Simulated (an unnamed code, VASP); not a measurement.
## One calculation of RbTaAs2, two programs

Contents of INCAR:

```
SYSTEM = RbTaAs2
  ALGO = Normal
  EDIFF = 1E-7
  EDIFFG = -0.01
  ENCUT = 600
  GGA = PE
  IBRION = 2
  ISIF = 3
  ISMEAR = 0
  LASPH = .True.
  LCHARG = .False.
  LREAL = .False.
  LWAVE = .False.
  NELM = 100
  NSW = 100
  PREC = Accurate
  SIGMA = 0.1
```

The input KPOINTS:

```
k-points
0
Gamma
  14 14 6
  0 0 0
```

File POSCAR:

```
RbTaAs2
1.0
    3.2714591857      0.0000000000      0.0000000000
    0.0000000000      3.2714591857      0.0000000000
    0.0000000000      0.0000000000      8.4960221064
Rb Ta As
1 1 2
Direct
    0.0000000000      0.0000000000      0.0000000000
    0.0000000000      0.0000000000      0.5000000000
    0.5000000000      0.5000000000      0.3153493600
    0.5000000000      0.5000000000      0.6846506400
```

Input for the unnamed code:

```yaml
crystal:
  lattice:
    - [3.2714591857, 0.0, 0.0]
    - [0.0, 3.2714591857, 0.0]
    - [0.0, 0.0, 8.4960221064]
  atoms:
    - { symbol: Rb, position: [0.0, 0.0, 0.0] }
    - { symbol: Ta, position: [0.0, 0.0, 0.5] }
    - { symbol: As, position: [0.5, 0.5, 0.31534936] }
    - { symbol: As, position: [0.5, 0.5, 0.68465064] }
basis:
  ecutwfc: 420
kpoints:
  mp_grid: { grid: [14, 14, 6] }
hamiltonian:
  xc: pbe
scf:
  occupations: { method: gaussian, width: 0.1 }
output:
  forces: true
  stress: true
  eigenvalues: true
relax:
  adjacent_minimum: "off"
  f_tol: 0.01
  max_steps: 80
  cell: { stress_tol: 0.05 }
```

Alike in both runs: task relaxation of cell and atoms; functional PBE; k mesh 14 × 14 × 6; occupations gaussian, width 0.1 eV; no spin polarisation.

```csv
,VASP,unnamed code
version,VASP 6.6.1,unnamed code
potentials or method,"VASP PAW PBE potentials, release 64 (Rb_sv, Ta_pv, As)","scalar-relativistic, plane waves, PAW"
plane-wave cutoff (eV),600,420
valence electrons in the cell,30,52
```

VASP gave:

| Property | Result |
| --- | --- |
| gap on the k mesh at the Fermi level, each at its own relaxed structure (eV) | none |
| relaxed volume (Å³/atom) | 22.84 |
| relaxed length of the cell vector where the two differ most in proportion (Å) | 8.458 |

Question: Which values does the unnamed code return?

Answer: gap on the k mesh at the Fermi level, each at its own relaxed structure (eV): none; relaxed volume (Å³/atom): 22.80; relaxed length of the cell vector where the two differ most in proportion (Å): 8.452.

A gap of «none» marks a metal or a gap that the smearing closes. VASP's potentials hold 30 valence electrons a cell and the unnamed code's 52, so a difference there can come from the potentials and not from the codes.

Spin-orbit coupling is off throughout.

Time and hardware:

|  | unnamed code | VASP |
| --- | --- | --- |
| wall time | 98 s | not given |
| run on | 1 thread | 1 core |
| processor | Arm Neoverse V1 | Intel Xeon Platinum 8259CL (Skylake/Cascade Lake) |
| launch command | `dft run input.yaml --threads 1 --pin off --max-ram 2048MiB --backend cpu --events-out ev --progress --plain --runs-dir out` | `mpirun -np 1 vasp_std > vasp.out` |

Each time is that of a single run on a shared host, so it is rough. The unnamed code's time covers its whole relaxation, of 4 steps. The unnamed code was a development build.
